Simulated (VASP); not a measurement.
# HfN (Imm2) in VASP: notebook, part 2 of 2

VASP 6.6.1.

### 4 Single point, r2SCAN

The input, POSCAR:

```
HfN
1.0
    0.0000000000      2.2590000000      2.2590000000
    2.2590000000      0.0000000000      2.2590000000
    2.2590000000      2.2590000000      0.0000000000
Hf N
1 1
Direct
    0.0000000000      0.0000000000      0.0000000000
    0.4452219182      0.5000000000      0.5000000000
```

The input, INCAR.step1:

```
SYSTEM = HfN
ALGO = Normal ; EDIFF = 1E-4
ENCUT = 520 ; GGA = PE
ISMEAR = 0 ; LASPH = .TRUE.
LCHARG = .FALSE. ; LREAL = .FALSE.
LWAVE = .TRUE. ; NBANDS = 14
NELM = 80 ; PREC = Accurate
SIGMA = 0.15
```

The input, INCAR.step2:

```
SYSTEM = HfN
ALGO = Normal ; EDIFF = 1E-7
ENCUT = 520 ; ISIF = 2
ISMEAR = 0 ; ISTART = 1
LASPH = .TRUE. ; LCHARG = .TRUE.
LELF = .TRUE. ; LMIXTAU = .TRUE.
LREAL = .FALSE. ; LVHAR = .TRUE.
LWAVE = .FALSE. ; METAGGA = R2SCAN
NBANDS = 14 ; NELM = 80
PREC = Accurate ; SIGMA = 0.15
```

The input, KPOINTS:

```
k-points
0
G
  18 18 18
  0 0 0
```

Command:

```console
$ cat potpaw_PBE.64/Hf_pv/POTCAR potpaw_PBE.64/N/POTCAR > POTCAR
$ cp INCAR.step1 INCAR
$ mpirun -np 1 vasp_std > vasp.out
$ cp INCAR.step2 INCAR
$ mpirun -np 1 vasp_std > vasp.out
```

Wall time 7.2 min (1 thread of Intel Xeon Platinum 8488C (Sapphire Rapids), shared host); peak memory 0.39 GiB.

It converged, with:

- Free energy: -58.0610 eV
- Pressure: 2.9 GPa
- Largest force: 2.019 eV/Å
- Band gap on the k mesh: zero (an odd number of electrons rules out a gap without spin polarisation)

Forces in eV/Å, atoms in the order of the input:
```
Hf   0.000 -1.428 -1.428
N    0.000  1.428  1.428
```

Stress tensor (GPa, compression positive):
```
-0.92  0.00  0.00
 0.00  4.81 -0.76
 0.00 -0.76  4.81
```

Levels at points of the mesh, in eV from the Fermi level:
```tsv
k point	band 5	band 6	band 7	band 8	band 9	band 10	band 11	band 12
(0.00, 0.00, 0.00)	-3.88	-3.80	-3.76	-0.31	0.17	0.22	2.01	2.28
(0.50, 0.00, 0.00)	-9.26	-6.69	-6.61	3.18	3.76	3.94	4.82	8.92
(0.00, 0.50, 0.00)	-9.30	-6.58	-6.46	3.27	3.40	3.83	4.61	8.63
(0.50, 0.50, 0.00)	-5.88	-4.93	-4.16	-2.99	4.29	5.56	5.60	5.61
(0.00, 0.50, 0.50)	-5.93	-5.28	-4.24	-2.54	4.35	5.59	5.62	5.62
```

Caveat: the cell differs from its parent crystal (all N atoms moved +0.175 Å, as atom 2 towards its neighbour atom 2 (N) at 3.195 Å); the stress differs along the axes, from -1 to 5 GPa; the PAW data sets were made with another functional, which shifts forces and pressure a little; spin-orbit coupling is left out, which moves the levels of the heavy elements; an odd number of electrons without spin polarisation forces a metal; a magnetic or distorted state may lie lower.

### 5 Single point, r2SCAN

Changes to POSCAR since step 4:

```diff
@@ -9,2 +9,2 @@
     0.0000000000      0.0000000000      0.0000000000
-    0.4452219182      0.5000000000      0.5000000000
+    0.4608727987      0.5000000000      0.5000000000
```

The input, INCAR.step1:

```
SYSTEM = HfN
PREC = Accurate
ENCUT = 520
ISMEAR = 0
SIGMA = 0.15
LREAL = .FALSE.
LASPH = .TRUE.
NELM = 80
NBANDS = 14
GGA = PE
ALGO = Normal
EDIFF = 1E-4
LWAVE = .TRUE.
LCHARG = .FALSE.
```

The input, INCAR.step2:

```
SYSTEM = HfN
PREC = Accurate
ENCUT = 520
EDIFF = 1E-7
ISMEAR = 0
SIGMA = 0.15
LREAL = .FALSE.
LASPH = .TRUE.
NELM = 80
ALGO = Normal
ISIF = 2
LWAVE = .FALSE.
LCHARG = .TRUE.
METAGGA = R2SCAN
LMIXTAU = .TRUE.
LELF = .TRUE.
LVHAR = .TRUE.
NBANDS = 14
ISTART = 1
```

The input, KPOINTS:

```
Automatic mesh
0
G
  18 18 18
  0 0 0
```

Potentials or basis: VASP PAW PBE potentials, release 64 (Hf_pv, N).

Command:

```console
$ cat potpaw_PBE.64/Hf_pv/POTCAR potpaw_PBE.64/N/POTCAR > POTCAR
$ cp INCAR.step1 INCAR
$ mpirun -np 1 vasp_std > vasp.out
$ cp INCAR.step2 INCAR
$ mpirun -np 1 vasp_std > vasp.out
```

OUTCAR:

```text
SYSTEM = HfN
   PREC = Accurate
   ENCUT = 520
   EDIFF = 1E-7
   ISMEAR = 0
   LREAL = .FALSE.
   LASPH = .TRUE.
   NELM = 80
   ISIF = 2
   METAGGA = R2SCAN
   ISTART = 1

 ion  position               nearest neighbor table
   1  0.000  0.000  0.000-   2 2.17   2 2.17   2 2.26   2 2.26   2 2.35   2 2.35
   2  0.461  0.500  0.500-   1 2.17   1 2.17   1 2.26   1 2.26   1 2.35   1 2.35

  LATTYP: Found a face centered cubic cell.
 ALAT       =     4.5180000000

  Lattice vectors:

[... 596 lines left out ...]

  FORCE on cell =-STRESS in cart. coord.  units (eV):
  Direction    XX          YY          ZZ          XY          YZ          ZX
  --------------------------------------------------------------------------------------
  -------------------------------------------------------------------------------------
  Total       -0.1570752      0.2696211      0.2696211      0.0000000     -0.0548516      0.0000000
  in kB      -10.9153951     18.7363825     18.7363825      0.0000000     -3.8117240      0.0000000
  external PRESSURE =       8.8524567 kB  Pullay stress =       0.0000000 kB

 VOLUME and BASIS-vectors are now :
 -----------------------------------------------------------------------------
  energy-cutoff  :      520.00
  volume of cell :       23.06
      direct lattice vectors                 reciprocal lattice vectors
     0.000000000  2.259000000  2.259000000    -0.221336875  0.221336875  0.221336875
     2.259000000  0.000000000  2.259000000     0.221336875 -0.221336875  0.221336875
     2.259000000  2.259000000  0.000000000     0.221336875  0.221336875 -0.221336875

 POSITION                                       TOTAL-FORCE (eV/Angst)
 -----------------------------------------------------------------------------------
      0.00000      0.00000      0.00000         0.000000     -1.024005     -1.024005
      2.25900      2.17061      2.17061         0.000000      1.024005      1.024005
 -----------------------------------------------------------------------------------
    total drift:                               -0.000000      0.000975      0.000975

  FREE ENERGIE OF THE ION-ELECTRON SYSTEM (eV)
  ---------------------------------------------------
  free  energy   TOTEN  =       -58.1474899218 eV

  energy  without entropy=      -58.1405381359  energy(sigma->0) =      -58.14401403
```

OUTCAR.step1:

```text
SYSTEM = HfN
   PREC = Accurate
   ENCUT = 520
   ISMEAR = 0
   LREAL = .FALSE.
   LASPH = .TRUE.
[... 629 lines left out ...]
      0.00000      0.00000      0.00000         0.000000     -1.031706     -1.031706
      2.25900      2.17061      2.17061         0.000000      1.031706      1.031706
 -----------------------------------------------------------------------------------
    total drift:                               -0.000000     -0.000639     -0.000639

  FREE ENERGIE OF THE ION-ELECTRON SYSTEM (eV)
  ---------------------------------------------------
  free  energy   TOTEN  =       -21.6658229717 eV

  energy  without entropy=      -21.6585718930  energy(sigma->0) =      -21.66219743
```

It took 7.1 min on 1 thread of Intel Xeon Platinum 8488C (Sapphire Rapids), shared host; peak memory 0.4 GiB.

Results:

| Quantity | Value |
| --- | --- |
| Free energy | -58.1475 eV |
| Pressure | 0.9 GPa |
| Largest force | 1.448 eV/Å |
| Band gap on the k mesh | zero (an odd number of electrons rules out a gap without spin polarisation) |

Forces on the atoms (eV/Å):
```
Hf   0.000 -1.024 -1.024
N    0.000  1.024  1.024
```

Stress tensor (GPa, compression positive):
```
-1.09  0.00  0.00
 0.00  1.87 -0.38
 0.00 -0.38  1.87
```

Caveat: the cell differs from its parent crystal (all N atoms moved +0.125 Å, as atom 2 towards its neighbour atom 2 (N) at 3.195 Å); the PAW data sets were made with another functional, which shifts forces and pressure a little; spin-orbit coupling is left out, which moves the levels of the heavy elements; an odd number of electrons without spin polarisation forces a metal; a magnetic or distorted state may lie lower.

### 6 Summary

| cell | gap on the mesh (eV) | pressure (GPa) | largest force (eV/Å) |
| --- | --- | --- | --- |
| as given, atomic positions A | none | 4.1 | 2.31 |
| as given, atomic positions B | none | 1.8 | 1.73 |
| as given, atomic positions C | none | 2.9 | 2.02 |
| as given, atomic positions D | none | 0.9 | 1.45 |

Alike in all rows: task single point; level r2SCAN; potentials or basis VASP PAW PBE potentials, release 64 (Hf_pv, N); no spin polarisation; k mesh 18 × 18 × 18; cutoff (eV) 520; smearing gaussian 0.15 eV.

Caveats: the PAW data sets were made with another functional, which shifts forces and pressure a little; spin-orbit coupling is left out, which moves the levels of the heavy elements; an odd number of electrons without spin polarisation forces a metal; a magnetic or distorted state may lie lower; the stress differs along the axes, from -1 to 7 GPa (at least some runs); the stress differs along the axes, from -1 to 5 GPa (at least some runs).

Total energies depend on the potentials used, so only differences within one code and one set of settings carry meaning.
